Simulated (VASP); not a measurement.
# Si16O (a cell with a defect) in VASP: a series of runs

Runs on Si16O (a cell with a defect). Level: LDA. Tasks: single point.

Everything below comes from runs of VASP 6.6.1. Logs are shortened: lines on timing, memory, paths and dates and some standing lists are left out, and cuts for length are marked.

**1. The cell of the first run**

The cell holds a defect, 17 atoms: a = 7.679 Å, b = 7.679 Å, c = 7.679 Å, α = 60.00°, β = 60.00°, γ = 60.00°.

**2. Single point, LDA, collinear spin, ferromagnetic start**

The input, INCAR:

```
PREC = Accurate ; ENCUT = 520
EDIFF = 1E-7 ; ISMEAR = -1
SIGMA = 0.05 ; LREAL = Auto
LASPH = True ; NELM = 150
ALGO = Normal ; ISIF = 2
LWAVE = False ; LCHARG = False
ISPIN = 2 ; MAGMOM = 0 0 0 0 0 0 0 0 0 0 0 0 0 0 0 0 1
LORBIT = 11 ; GGA = CA
NBANDS = 53
```

The input, KPOINTS:

```
regular mesh
0
Gamma
  2 2 2
```

The input, POSCAR:

```
Si16O
1.0
    0.0000000000      5.4300000000      5.4300000000
    5.4300000000      0.0000000000      5.4300000000
    5.4300000000      5.4300000000      0.0000000000
Si O
16 1
Direct
   -0.0406077348      0.0439226519     -0.0506261510
    0.1058195212      0.0716022099      0.1419889503
   -0.0100184162      0.0306077348      0.4896132597
    0.1527071823      0.1555985267      0.5710128913
   -0.0570073665      0.5587384899      0.0701197053
    0.1077808471      0.7080386740      0.0884990792
   -0.0237753223      0.5444935543      0.4540883978
    0.0255616943      0.6504604052      0.6781767956
    0.4960681400     -0.0206353591     -0.0180018416
    0.5920534070      0.1440239411      0.0969521179
    0.5385543278     -0.0052946593      0.4609300184
    0.6385082873      0.1540699816      0.5958931860
    0.5044751381      0.5290423573      0.0025230203
    0.5721546961      0.6534438306      0.1993370166
    0.4022375691      0.5369889503      0.5651657459
    0.6399079190      0.6041252302      0.6202946593
    1.1087753223      0.3077624309      0.1008011050
```

Potentials or basis: VASP PAW LDA potentials, release 64 (Si, O).

Command:

```bash
cat potpaw_LDA.64/Si/POTCAR potpaw_LDA.64/O/POTCAR > POTCAR
mpirun -np 1 vasp_std > vasp.out
```

OUTCAR:

```text
PREC = Accurate
   ENCUT = 520
   EDIFF = 1E-7
   ISMEAR = -1
   LREAL = Auto
   LASPH = True
   NELM = 150
   ISIF = 2
   ISPIN = 2
   LORBIT = 11
   GGA = CA

 ion  position               nearest neighbor table
   1  0.959  0.044  0.949-   6 2.15  10 2.31   2 2.39   4 2.42
   2  0.106  0.072  0.142-  17 1.69   3 2.25   1 2.39   9 2.46   6 3.01   5 3.13
   3  0.990  0.031  0.490-  12 2.20   2 2.25   4 2.34   8 2.46
   4  0.153  0.156  0.571-   3 2.34   1 2.42  11 2.43   7 2.46
   5  0.943  0.559  0.070-  17 1.67   6 2.17  14 2.33   8 2.52   7 3.03   2 3.13
   6  0.108  0.708  0.088-   1 2.15   5 2.17   7 2.32  13 2.51   2 3.01
   7  0.976  0.544  0.454-  16 2.15   6 2.32   4 2.46   8 2.48   5 3.03
   8  0.026  0.650  0.678-  15 2.37   3 2.46   7 2.48   5 2.52
   9  0.496  0.979  0.982-  14 2.17  10 2.37  12 2.46   2 2.46
  10  0.592  0.144  0.097-   1 2.31  11 2.33   9 2.37  13 2.46
  11  0.539  0.995  0.461-  10 2.33   4 2.43  16 2.46  12 2.48
  12  0.639  0.154  0.596-   3 2.20   9 2.46  11 2.48  15 2.53
  13  0.504  0.529  0.003-  16 2.43  10 2.46  14 2.49   6 2.51
  14  0.572  0.653  0.199-   9 2.17  15 2.32   5 2.33  13 2.49
  15  0.402  0.537  0.565-  14 2.32   8 2.37  16 2.39  12 2.53
  16  0.640  0.604  0.620-   7 2.15  15 2.39  13 2.43  11 2.46
  17  0.109  0.308  0.101-   5 1.67   2 1.69

  LATTYP: Found a face centered cubic cell.
 ALAT       =    10.8600000000

  Lattice vectors:

 A1 = (   0.0000000000,   5.4300000000,   5.4300000000)
 A2 = (   5.4300000000,   0.0000000000,   5.4300000000)
 A3 = (   5.4300000000,   5.4300000000,   0.0000000000)

Analysis of symmetry for initial positions (statically):
=====================================================================
 Subroutine PRICEL returns:
 Original cell was already a primitive cell.

 Routine SETGRP: Setting up the symmetry group for a
 face centered cubic supercell.

 Subroutine GETGRP returns: Found  1 space group operations
 (whereof  1 operations were pure point group operations)
 out of a pool of 48 trial point group operations.

The static configuration has the point symmetry C_1 .

Analysis of symmetry for dynamics (positions and initial velocities):
=====================================================================
 Subroutine PRICEL returns:
 Original cell was already a primitive cell.

 Routine SETGRP: Setting up the symmetry group for a
 face centered cubic supercell.

 Subroutine GETGRP returns: Found  1 space group operations
 (whereof  1 operations were pure point group operations)
 out of a pool of 48 trial point group operations.

The dynamic configuration has the point symmetry C_1 .

Analysis of structural, dynamic, and magnetic symmetry:
=====================================================================
 Subroutine PRICEL returns:
 Original cell was already a primitive cell.

 Routine SETGRP: Setting up the symmetry group for a
 face centered cubic supercell.

 Subroutine GETGRP returns: Found  1 space group operations
 (whereof  1 operations were pure point group operations)
 out of a pool of 48 trial point group operations.

The overall configuration has the point symmetry C_1 .

 Subroutine INISYM returns: Found  1 space group operations
 (whereof  1 operations are pure point group operations),
 and found     1 'primitive' translations

----------------------------------------------------------------------------------------

                                     Primitive cell

  volume of cell :     320.2060

  direct lattice vectors                    reciprocal lattice vectors
     0.000000000  5.430000000  5.430000000    -0.092081031  0.092081031  0.092081031
     5.430000000  0.000000000  5.430000000     0.092081031 -0.092081031  0.092081031
     5.430000000  5.430000000  0.000000000     0.092081031  0.092081031 -0.092081031

  length of vectors
     7.679179644  7.679179644  7.679179644     0.159489025  0.159489025  0.159489025

  position of ions in fractional coordinates (direct lattice)
     0.959392265  0.043922652  0.949373849
     0.105819521  0.071602210  0.141988950
     0.989981584  0.030607735  0.489613260
     0.152707182  0.155598527  0.571012891
     0.942992633  0.558738490  0.070119705
     0.107780847  0.708038674  0.088499079
[... 9 lines left out ...]
     0.639907919  0.604125230  0.620294659
     0.108775322  0.307762431  0.100801105

  ion indices of the primitive-cell ions
   primitive index   ion index
                 1           1
                 2           2
                 3           3
                 4           4
                 5           5
                 6           6
[... 9 lines left out ...]
                16          16
                17          17

----------------------------------------------------------------------------------------

 KPOINTS: regular mesh

Automatic generation of k-mesh.
 Grid dimensions read from file:
 generate k-points for:    2    2    2

 Generating k-lattice:

  Cartesian coordinates                     Fractional coordinates (reciprocal lattice)
    -0.046040516  0.046040516  0.046040516     0.500000000  0.000000000  0.000000000
     0.046040516 -0.046040516  0.046040516     0.000000000  0.500000000  0.000000000
     0.046040516  0.046040516 -0.046040516     0.000000000  0.000000000  0.500000000

  Length of vectors
     0.079744512  0.079744512  0.079744512

  Shift w.r.t. Gamma in fractional coordinates (k-lattice)
     0.000000000  0.000000000  0.000000000

 Subroutine IBZKPT returns following result:
 ===========================================

 Found      8 irreducible k-points:

 Following reciprocal coordinates:
            Coordinates               Weight
  0.000000  0.000000  0.000000      1.000000
  0.500000  0.000000  0.000000      1.000000
  0.000000  0.500000  0.000000      1.000000
  0.000000  0.000000  0.500000      1.000000
  0.500000  0.500000  0.500000      1.000000
  0.500000  0.500000  0.000000      1.000000
  0.000000  0.500000  0.500000      1.000000
  0.500000  0.000000  0.500000      1.000000
   k-points           NKPTS =      8   k-points in BZ     NKDIM =      8   number of bands    NBANDS=     53
   number of dos      NEDOS =    301   number of ions     NIONS =     17
   total plane-waves  NPLWV = 216000
   dimension x,y,z NGX =    60 NGY =   60 NGZ =   60
   dimension x,y,z NGXF=   120 NGYF=  120 NGZF=  120
   ions per type =              16   1
   NGX,Y,Z   is equivalent  to a cutoff of  12.99, 12.99, 12.99 a.u.
   NGXF,Y,Z  is equivalent  to a cutoff of  25.98, 25.98, 25.98 a.u.
 SYSTEM =  unknown system
   PREC   = accura    normal or accurate (medium, high low for compatibility)
   ISTART =      0    job   : 0-new  1-cont  2-samecut
   ICHARG =      2    charge: 1-file 2-atom 10-const
   ISPIN  =      2    spin polarized calculation?
   LNONCOLLINEAR =      F non collinear calculations
   LSORBIT =      F    spin-orbit coupling
   LASPH  =      T    aspherical Exc in radial PAW
   ENCUT  =  520.0 eV  38.22 Ry    6.18 a.u.  14.28 14.28 14.28*2*pi/ulx,y,z
   NELM   =    150;   NELMIN=  2; NELMDL= -5     # of ELM steps
   EDIFF  = 0.1E-06   stopping-criterion for ELM
   LREAL  =      T    real-space projection
   EDIFFG = 0.1E-05   stopping-criterion for IOM
   NSW    =      0    number of steps for IOM
   IBRION =     -1    ionic relax: 0-MD 1-quasi-New 2-CG
   NFREE  =      0    steps in history (QN), initial steepest desc. (CG)
   ISIF   =      2    stress and relaxation
   ISYM   =      2    0-nonsym 1-usesym 2-fastsym
   POTIM  = 0.5000    time-step for ionic-motion
   TEBEG  =    0.0;   TEEND  =   0.0 temperature during run
   PSTRESS=    0.0 pullay stress
   NELECT =      70.0000    total number of electrons
   NUPDOWN=      -1.0000    fix difference up-down
   EMIN   =  10.00;   EMAX   =-10.00  energy-range for DOS
   EFERMI =   0.00;   METHOD = LEGACY
   ISMEAR =    -1;   SIGMA  =   0.05  broadening in eV -4-tet -1-fermi 0-gaus
   EFERMI_NEDOS =   21; number of points for ismear=-14 and -15
   IALGO  =     38    algorithm
   IMIX   =      4    mixing-type and parameters
     AMIX     =   0.40;   BMIX     =  1.00
     AMIX_MAG =   1.60;   BMIX_MAG =  1.00
  volume/ion in A,a.u.               =      18.84       127.11
  Fermi-wavevector in a.u.,A,eV,Ry     =   0.986199  1.863645 13.232857  0.972588
  Thomas-Fermi vector in A             =   2.117562
   LORBIT       =     11    0 simple, 1 ext, 2 COOP (PROOUT), +10 PAW based schemes
   GGA     = CA    functional components
   LHFCALC =     F    Hartree Fock is set to
   AEXX    =    0.0000 exact exchange contribution
   IVDW    =     0    specifies the selected vdW correction
   LEPSILON=     F    determine dielectric tensor
   LRPA    =     F    only Hartree local field effects (RPA)
 spin polarized calculation
  energy-cutoff  :      520.00
  volume of cell :      320.21
 maximum number of plane-waves:      8646
 NGX is ok and might be reduce to    60

 number of electron      69.9999995 magnetization      -0.0000091

 number of electron      69.9999995 magnetization       0.0000044

 Free energy of the ion-electron system (eV)
  ---------------------------------------------------
  ext. energy  EPLUGINS =         0.00000000
  ---------------------------------------------------
  free energy    TOTEN  =       -99.11161757 eV

  energy without entropy =      -99.10167629  energy(sigma->0) =      -99.10664693

 E-fermi :   5.9816     XC(G=0):  -9.7771

 val. band max:        5.8179571884   @ k =   0.0000   0.0000   0.0000
 cond. band min:       6.0925766799   @ k =   0.0000   0.0000   0.0000
 fundamental gap:      0.2746194915
 Fermi energy:         5.9816331258

 spin component 1

 k-point     1 :       0.0000    0.0000    0.0000
  band No.  band energies     occupation
      1     -14.0935      1.00000
      2      -5.9895      1.00000
      3      -4.6474      1.00000
      4      -3.9673      1.00000
      5      -3.7818      1.00000
      6      -3.2975      1.00000
[... 39 lines left out ...]
     46       8.3136      0.00000
     47       8.6235      0.00000
[... 308 lines left out ...]
      6      -3.8720      1.00000
[... 39 lines left out ...]
     46       9.7782      0.00000
     47       9.9633      0.00000
 Fermi energy:         5.9816331258

 spin component 2

 k-point     1 :       0.0000    0.0000    0.0000
  band No.  band energies     occupation
      1     -14.0935      1.00000
      2      -5.9895      1.00000
      3      -4.6474      1.00000
      4      -3.9673      1.00000
      5      -3.7818      1.00000
      6      -3.2975      1.00000
[... 39 lines left out ...]
     46       8.3136      0.00000
     47       8.6235      0.00000
[... 308 lines left out ...]
      6      -3.8720      1.00000
[... 39 lines left out ...]
     46       9.7782      0.00000
     47       9.9633      0.00000
 [bands above 47 left out]

------------------------ aborting loop because EDIFF is reached ----------------------------------------

  FORCE on cell =-STRESS in cart. coord.  units (eV):
  Direction    XX          YY          ZZ          XY          YZ          ZX
  --------------------------------------------------------------------------------------
  -------------------------------------------------------------------------------------
  Total       -2.9949730      0.9352748      1.4196653     -4.5604441     -2.2668903     -1.1442996
  in kB      -14.9855958      4.6797251      7.1034131    -22.8185602    -11.3425733     -5.7255979
  external PRESSURE =      -1.0674859 kB  Pullay stress =       0.0000000 kB

 VOLUME and BASIS-vectors are now :
 -----------------------------------------------------------------------------
  energy-cutoff  :      520.00
  volume of cell :      320.21
      direct lattice vectors                 reciprocal lattice vectors
     0.000000000  5.430000000  5.430000000    -0.092081031  0.092081031  0.092081031
     5.430000000  0.000000000  5.430000000     0.092081031 -0.092081031  0.092081031
     5.430000000  5.430000000  0.000000000     0.092081031  0.092081031 -0.092081031

 POSITION                                       TOTAL-FORCE (eV/Angst)
 -----------------------------------------------------------------------------------
      5.39360     10.36460      5.44800         1.308181     -1.093863      2.017142
      1.15980      1.34560      0.96340        -0.822274     -0.527634      1.486439
      2.82480      8.03420      5.54180        -0.902931      1.653253     -0.867925
      3.94550      3.92980      1.67410         0.271708     -0.018876      0.035798
      3.41470      5.50120      8.15440        -2.423923     -1.337984     -1.105848
      4.32520      1.06580      4.42990        -0.999828      2.778641      0.583365
[... 9 lines left out ...]
      6.64860      6.84290      6.75510         2.724674     -1.638693     -1.397994
      2.21850      1.13800      2.26180         0.680950     -0.577967      0.203204
 -----------------------------------------------------------------------------------
    total drift:                               -0.001521     -0.000080      0.001273

  FREE ENERGIE OF THE ION-ELECTRON SYSTEM (eV)
  ---------------------------------------------------
  free  energy   TOTEN  =       -99.1116175723 eV

  energy  without entropy=      -99.1016762944  energy(sigma->0) =      -99.10664693

 total charge

# of ion       s       p       d       tot
------------------------------------------
    1        0.761   0.988   0.000   1.748
    2        0.760   0.907   0.000   1.668
    3        0.768   0.970   0.000   1.738
    4        0.756   0.902   0.000   1.658
    5        0.759   0.926   0.000   1.686
    6        0.765   1.028   0.000   1.793
[... 9 lines left out ...]
   16        0.761   0.945   0.000   1.706
   17        1.561   3.571   0.000   5.132
--------------------------------------------------
tot         13.779  18.421   0.000  32.200

 magnetization (x)

# of ion       s       p       d       tot
------------------------------------------
    1        0.000  -0.000   0.000  -0.000
    2        0.000   0.000   0.000   0.000
    3        0.000  -0.000   0.000  -0.000
    4        0.000  -0.000   0.000  -0.000
    5        0.000   0.000   0.000   0.000
    6       -0.000  -0.000   0.000  -0.000
[... 9 lines left out ...]
   16        0.000   0.000   0.000   0.000
   17       -0.000  -0.000   0.000  -0.000
--------------------------------------------------
tot         -0.000  -0.000   0.000  -0.000
```

Run time: 12 min. Hardware: 1 thread of Intel Xeon Platinum 8488C (Sapphire Rapids), shared host; peak memory 0.48 GiB.

What came out:

```yaml
Free_energy: -99.1116 eV
Pressure: -0.1 GPa
Largest_force: 3.473 eV/Å
Band_gap_on_the_k_mesh: 0.27 eV
Net_moment: 0.00 μB per cell
Valence_electrons_inside_the_program's_atomic_spheres: Si 1.75, 1.67, 1.74, 1.66, 1.69, 1.79, 1.71, 1.64, 1.61, 1.73 (each value once); O 5.13
```

Forces on the atoms (eV/Å):
```
Si   1.308 -1.094  2.017
Si  -0.822 -0.528  1.486
Si  -0.903  1.653 -0.868
Si   0.272 -0.019  0.036
Si  -2.424 -1.338 -1.106
Si  -1.000  2.779  0.583
Si  -0.852  2.578  1.101
Si   0.664 -0.046  0.582
Si   0.939 -1.603  1.035
Si   0.575 -0.300  0.264
Si   0.804  0.290 -0.309
Si   1.094 -1.599 -1.976
Si  -0.145 -0.232 -0.596
Si  -1.841  0.728 -1.074
Si  -1.076  0.946  0.019
Si   2.725 -1.639 -1.398
O    0.681 -0.578  0.203
```

Stress tensor (GPa, compression positive):
```
-1.50 -2.28 -0.57
-2.28  0.47 -1.13
-0.57 -1.13  0.71
```

Caveat: the k points lie up to 0.50 Å⁻¹ apart; the atoms stand as in a frame of molecular dynamics.

(Continued in part 2 of 2.)
